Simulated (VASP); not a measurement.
A run of VASP 6.6.1:

File INCAR:

```
ALGO = Normal
EDIFF = 1E-7
ENCUT = 520
ISIF = 2
ISMEAR = -1
LASPH = True
LCHARG = True
LELF = True
LREAL = False
LVHAR = True
LWAVE = False
NBANDS = 20
NELM = 100
PREC = Accurate
SIGMA = 0.1
```

File KPOINTS:

```
k-points
0
Gamma
  17 17 11
```

POSCAR

```
Ga
1.0
   -2.8230868698      2.4797272914      1.2622259725
    2.4797272914     -2.8230868698      1.2622259725
    2.5303740204      2.5303740204     -1.8910896691
Ga
2
Direct
    0.9916734366      0.0083265634      0.0000000000
    0.7583265634      0.2416734366      0.5000000000
```

Potentials or basis: VASP PAW LDA potentials, release 64 (Ga_d).

Run with:

```bash
$ cat potpaw_LDA.64/Ga_d/POTCAR > POTCAR
$ mpirun -np 1 vasp_std > vasp.out
```

Hardware: 1 thread of Intel(R) Xeon(R) 6975P-C (Granite Rapids), on a shared host.

Task: Estimate the wall time of this run.

Result: Run time: 4.1 min on 1 thread of Intel(R) Xeon(R) 6975P-C (Granite Rapids), with other jobs on the host, peak memory 0.48 GiB. Counts: scf iterations 11, k points 846.
